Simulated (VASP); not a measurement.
# GeW3 (Pm-3m) in VASP: relaxation of cell and atoms with PBE

Aim: the relaxation of cell and atoms of GeW3 with PBE.

Everything below comes from runs of VASP 6.6.1. Logs are shortened: lines on timing, memory, paths and dates and some standing lists are left out, and cuts for length are marked.

### Step 1. The cell of the first run

It takes space group Pm-3m (No. 221, cubic). Conventional cell: a = 4.645 Å, b = 4.645 Å, c = 4.645 Å, α = 90.00°, β = 90.00°, γ = 90.00°. Within 3.1 Å of Ge (site symmetry m-3m) lie 6 W at 2.32 Å. W (site symmetry 4/mmm) has 2 Ge at 2.32 Å within 3.1 Å.

### Step 2. Relaxation of cell and atoms, PBE

INCAR reads:

```
PREC = Accurate
ENCUT = 500
EDIFF = 1E-7
ISMEAR = 0
SIGMA = 0.1
LREAL = F
LASPH = T
NELM = 120
ALGO = Normal
ISIF = 3
LWAVE = F
LCHARG = F
GGA = PE
IBRION = 2
NSW = 100
EDIFFG = -0.01
GGA_COMPAT = F
NELMIN = 4
```

KPOINTS reads:

```
regular mesh
0
Gamma
  10 10 10
```

POSCAR reads:

```
GeW3
1.0
    4.6452803021      0.0000000000      0.0000000000
    0.0000000000      4.6452803021      0.0000000000
    0.0000000000      0.0000000000      4.6452803021
Ge W
1 3
Direct
    0.0000000000      0.0000000000      0.0000000000
    0.5000000000      0.0000000000      0.0000000000
    0.0000000000      0.5000000000      0.0000000000
    0.0000000000      0.0000000000      0.5000000000
```

Potentials or basis: VASP PAW PBE potentials, release 64 (Ge_d, W_sv).

The run is started by

```sh
$ cat potpaw_PBE.64/Ge_d/POTCAR potpaw_PBE.64/W_sv/POTCAR > POTCAR
$ mpirun -np 1 vasp_std > vasp.out
```

OUTCAR:

```text
PREC = Accurate
   ENCUT = 500
   EDIFF = 1E-7
   ISMEAR = 0
   LREAL = F
   LASPH = T
   NELM = 120
   ISIF = 3
   GGA = PE
   IBRION = 2
   NSW = 100
   EDIFFG = -0.01
   NELMIN = 4

 ion  position               nearest neighbor table
   1  0.000  0.000  0.000-   2 2.32   3 2.32   4 2.32   4 2.32   3 2.32   2 2.32
   2  0.500  0.000  0.000-   1 2.32   1 2.32   4 3.28   4 3.28   3 3.28   3 3.28   3 3.28   4 3.28
                             4 3.28   3 3.28
   3  0.000  0.500  0.000-   1 2.32   1 2.32   4 3.28   4 3.28   2 3.28   2 3.28   4 3.28   4 3.28
                             2 3.28   2 3.28
   4  0.000  0.000  0.500-   1 2.32   1 2.32   3 3.28   2 3.28   2 3.28   3 3.28   3 3.28   3 3.28
                             2 3.28   2 3.28

  LATTYP: Found a simple cubic cell.
 ALAT       =     4.6452803021

  Lattice vectors:

 A1 = (   4.6452803021,   0.0000000000,   0.0000000000)
 A2 = (   0.0000000000,   4.6452803021,   0.0000000000)
 A3 = (   0.0000000000,   0.0000000000,   4.6452803021)

Analysis of symmetry for initial positions (statically):
=====================================================================
 Subroutine PRICEL returns:
 Original cell was already a primitive cell.

 Routine SETGRP: Setting up the symmetry group for a
 simple cubic supercell.

 Subroutine GETGRP returns: Found 48 space group operations
 (whereof 48 operations were pure point group operations)
 out of a pool of 48 trial point group operations.

The static configuration has the point symmetry O_h .

Analysis of symmetry for dynamics (positions and initial velocities):
=====================================================================
 Subroutine PRICEL returns:
 Original cell was already a primitive cell.

 Routine SETGRP: Setting up the symmetry group for a
 simple cubic supercell.

 Subroutine GETGRP returns: Found 48 space group operations
 (whereof 48 operations were pure point group operations)
 out of a pool of 48 trial point group operations.

The dynamic configuration has the point symmetry O_h .

 Subroutine INISYM returns: Found 48 space group operations
 (whereof 48 operations are pure point group operations),
 and found     1 'primitive' translations

----------------------------------------------------------------------------------------

                                     Primitive cell

  volume of cell :     100.2388

  direct lattice vectors                    reciprocal lattice vectors
     4.645280302  0.000000000  0.000000000     0.215272262  0.000000000  0.000000000
     0.000000000  4.645280302  0.000000000     0.000000000  0.215272262  0.000000000
     0.000000000  0.000000000  4.645280302     0.000000000  0.000000000  0.215272262

  length of vectors
     4.645280302  4.645280302  4.645280302     0.215272262  0.215272262  0.215272262

  position of ions in fractional coordinates (direct lattice)
     0.000000000  0.000000000  0.000000000
     0.500000000  0.000000000  0.000000000
     0.000000000  0.500000000  0.000000000
     0.000000000  0.000000000  0.500000000

  ion indices of the primitive-cell ions
   primitive index   ion index
                 1           1
                 2           2
                 3           3
                 4           4

----------------------------------------------------------------------------------------

 KPOINTS: regular mesh

Automatic generation of k-mesh.
 Grid dimensions read from file:
 generate k-points for:   10   10   10

 Generating k-lattice:

  Cartesian coordinates                     Fractional coordinates (reciprocal lattice)
     0.021527226  0.000000000  0.000000000     0.100000000  0.000000000  0.000000000
     0.000000000  0.021527226  0.000000000     0.000000000  0.100000000  0.000000000
     0.000000000  0.000000000  0.021527226     0.000000000  0.000000000  0.100000000

  Length of vectors
     0.021527226  0.021527226  0.021527226

  Shift w.r.t. Gamma in fractional coordinates (k-lattice)
     0.000000000  0.000000000  0.000000000

 Subroutine IBZKPT returns following result:
 ===========================================

 Found     56 irreducible k-points:

 Following reciprocal coordinates:
            Coordinates               Weight
  0.000000  0.000000  0.000000      1.000000
  0.100000  0.000000  0.000000      6.000000
  0.200000  0.000000  0.000000      6.000000
  0.300000  0.000000  0.000000      6.000000
  0.400000  0.000000  0.000000      6.000000
  0.500000  0.000000  0.000000      3.000000
[... 16 lines left out ...]
  0.200000  0.100000  0.100000     24.000000
  0.300000  0.100000  0.100000     24.000000
 [... further k-points ...]
   k-points           NKPTS =     56   k-points in BZ     NKDIM =     56   number of bands    NBANDS=     33
   number of dos      NEDOS =    301   number of ions     NIONS =      4
   total plane-waves  NPLWV =  46656
   dimension x,y,z NGX =    36 NGY =   36 NGZ =   36
   dimension x,y,z NGXF=    72 NGYF=   72 NGZF=   72
   ions per type =               1   3
   NGX,Y,Z   is equivalent  to a cutoff of  12.88, 12.88, 12.88 a.u.
   NGXF,Y,Z  is equivalent  to a cutoff of  25.77, 25.77, 25.77 a.u.
 SYSTEM =  unknown system
   PREC   = accura    normal or accurate (medium, high low for compatibility)
   ISTART =      0    job   : 0-new  1-cont  2-samecut
   ICHARG =      2    charge: 1-file 2-atom 10-const
   ISPIN  =      1    spin polarized calculation?
   LNONCOLLINEAR =      F non collinear calculations
   LSORBIT =      F    spin-orbit coupling
   LASPH  =      T    aspherical Exc in radial PAW
   ENCUT  =  500.0 eV  36.75 Ry    6.06 a.u.   8.47  8.47  8.47*2*pi/ulx,y,z
   NELM   =    120;   NELMIN=  4; NELMDL= -5     # of ELM steps
   EDIFF  = 0.1E-06   stopping-criterion for ELM
   LREAL  =      F    real-space projection
   EDIFFG = -.1E-01   stopping-criterion for IOM
   NSW    =    100    number of steps for IOM
   IBRION =      2    ionic relax: 0-MD 1-quasi-New 2-CG
   NFREE  =      1    steps in history (QN), initial steepest desc. (CG)
   ISIF   =      3    stress and relaxation
   ISYM   =      2    0-nonsym 1-usesym 2-fastsym
   POTIM  = 0.5000    time-step for ionic-motion
   TEBEG  =    0.0;   TEEND  =   0.0 temperature during run
   PSTRESS=    0.0 pullay stress
   NELECT =      56.0000    total number of electrons
   NUPDOWN=      -1.0000    fix difference up-down
   EMIN   =  10.00;   EMAX   =-10.00  energy-range for DOS
   EFERMI =   0.00;   METHOD = LEGACY
   ISMEAR =     0;   SIGMA  =   0.10  broadening in eV -4-tet -1-fermi 0-gaus
   EFERMI_NEDOS =   21; number of points for ismear=-14 and -15
   IALGO  =     38    algorithm
   IMIX   =      4    mixing-type and parameters
     AMIX     =   0.40;   BMIX     =  1.00
     AMIX_MAG =   1.60;   BMIX_MAG =  1.00
  volume/ion in A,a.u.               =      25.06       169.11
  Fermi-wavevector in a.u.,A,eV,Ry     =   1.348318  2.547951 24.734857  1.817961
  Thomas-Fermi vector in A             =   2.475996
   LORBIT       =      0    0 simple, 1 ext, 2 COOP (PROOUT), +10 PAW based schemes
   GGA     = PE    functional components
   LHFCALC =     F    Hartree Fock is set to
   AEXX    =    0.0000 exact exchange contribution
   IVDW    =     0    specifies the selected vdW correction
   LEPSILON=     F    determine dielectric tensor
   LRPA    =     F    only Hartree local field effects (RPA)
 conjugate gradient relaxation of ions
 non-spin polarized calculation
 Gauss-broadening in eV      SIGMA  =   0.10
  energy-cutoff  :      500.00
  volume of cell :      100.24
 maximum number of plane-waves:      2562
 NGX is ok and might be reduce to    36

 number of electron      56.0000019 magnetization

 Free energy of the ion-electron system (eV)
  ---------------------------------------------------
  ext. energy  EPLUGINS =         0.00000000
  ---------------------------------------------------
  free energy    TOTEN  =       -31.53431438 eV

  energy without entropy =      -31.49846031  energy(sigma->0) =      -31.51638735

 E-fermi :   4.7992     XC(G=0): -10.4076

 val. band max:        4.7883508758   @ k =   0.5000   0.2000   0.0000
 cond. band min:       4.8009954646   @ k =   0.5000   0.5000   0.2000
 fundamental gap:      0.0126445889
 Fermi energy:         4.7991668668

 k-point     1 :       0.0000    0.0000    0.0000
  band No.  band energies     occupation
      1     -69.4790      2.00000
      2     -69.4637      2.00000
      3     -69.4637      2.00000
      4     -33.7777      2.00000
      5     -33.7777      2.00000
      6     -33.7777      2.00000
[... 25 lines left out ...]
     32       5.6768      0.00000
     33       7.3891      0.00000

 k-point     2 :       0.1000    0.0000    0.0000
  band No.  band energies     occupation
      1     -69.4787      2.00000
      2     -69.4640      2.00000
      3     -69.4637      2.00000
      4     -33.7754      2.00000
      5     -33.7754      2.00000
      6     -33.7754      2.00000
[... 25 lines left out ...]
     32       5.7311      0.00000
     33       7.3230      0.00000

 k-point     3 :       0.2000    0.0000    0.0000
  band No.  band energies     occupation
      1     -69.4777      2.00000
      2     -69.4649      2.00000
      3     -69.4637      2.00000
      4     -33.7691      2.00000
      5     -33.7691      2.00000
      6     -33.7687      2.00000
[... 25 lines left out ...]
     32       5.7468      0.00000
     33       6.9593      0.00000

 k-point     4 :       0.3000    0.0000    0.0000
  band No.  band energies     occupation
      1     -69.4762      2.00000
      2     -69.4662      2.00000
      3     -69.4637      2.00000
      4     -33.7606      2.00000
      5     -33.7606      2.00000
      6     -33.7587      2.00000
[... 673 lines left out ...]
     32       5.7736      0.00000
     33       6.9031      0.00000

 k-point    23 :       0.2000    0.1000    0.1000
  band No.  band energies     occupation
      1     -69.4771      2.00000
      2     -69.4650      2.00000
      3     -69.4642      2.00000
      4     -33.7895      2.00000
      5     -33.7577      2.00000
      6     -33.7489      2.00000
[... 25 lines left out ...]
     32       5.8148      0.00000
     33       6.6150      0.00000

 k-point    24 :       0.3000    0.1000    0.1000
  band No.  band energies     occupation
      1     -69.4757      2.00000
      2     -69.4663      2.00000
      3     -69.4642      2.00000
      4     -33.7896      2.00000
      5     -33.7494      2.00000
      6     -33.7330      2.00000
[... 25 lines left out ...]
     32       5.8650      0.00000
     33       6.3270      0.00000

 [... further k-points ...]

------------------------ aborting loop because EDIFF is reached ----------------------------------------

  FORCE on cell =-STRESS in cart. coord.  units (eV):
  Direction    XX          YY          ZZ          XY          YZ          ZX
  --------------------------------------------------------------------------------------
  -------------------------------------------------------------------------------------
  Total        0.0388950      0.0388950      0.0388950      0.0000000     -0.0000000      0.0000000
  in kB        0.6216818      0.6216818      0.6216818      0.0000000     -0.0000000      0.0000000
  external PRESSURE =       0.6216818 kB  Pullay stress =       0.0000000 kB

 VOLUME and BASIS-vectors are now :
 -----------------------------------------------------------------------------
  energy-cutoff  :      500.00
  volume of cell :      100.24
      direct lattice vectors                 reciprocal lattice vectors
     4.645280302  0.000000000  0.000000000     0.215272262  0.000000000  0.000000000
     0.000000000  4.645280302  0.000000000     0.000000000  0.215272262  0.000000000
     0.000000000  0.000000000  4.645280302     0.000000000  0.000000000  0.215272262

 POSITION                                       TOTAL-FORCE (eV/Angst)
 -----------------------------------------------------------------------------------
      0.00000      0.00000      0.00000         0.000000      0.000000      0.000000
      2.32264      0.00000      0.00000         0.000000      0.000000      0.000000
      0.00000      2.32264      0.00000         0.000000      0.000000      0.000000
      0.00000      0.00000      2.32264         0.000000      0.000000      0.000000
 -----------------------------------------------------------------------------------
    total drift:                                0.000000      0.000000     -0.000000

  FREE ENERGIE OF THE ION-ELECTRON SYSTEM (eV)
  ---------------------------------------------------
  free  energy   TOTEN  =       -31.5343143813 eV

  energy  without entropy=      -31.4984603134  energy(sigma->0) =      -31.51638735

 reached required accuracy - stopping structural energy minimisation
```

It took 3.5 min on 1 thread of Oxide Virtual Turin-like, shared host; peak memory 0.26 GiB.

What came out:

```
Free energy             : -31.5343 eV
Pressure after relaxing : 0.1 GPa
Band gap on the k mesh  : zero (bands 28 and 29 overlap by 1.25 eV)
```

Final structure:
```xyz
4
Lattice="4.6453 0.0000 0.0000 0.0000 4.6453 0.0000 0.0000 0.0000 4.6453" Properties=species:S:1:pos:R:3 pbc="T T T"
Ge    0.0000    0.0000    0.0000
W     2.3226    0.0000    0.0000
W     0.0000    2.3226    0.0000
W     0.0000    0.0000    2.3226
```

Caveat: the relaxation stopped at its first step, so nothing moved; spin-orbit coupling is left out, which moves the levels of the heavy elements.
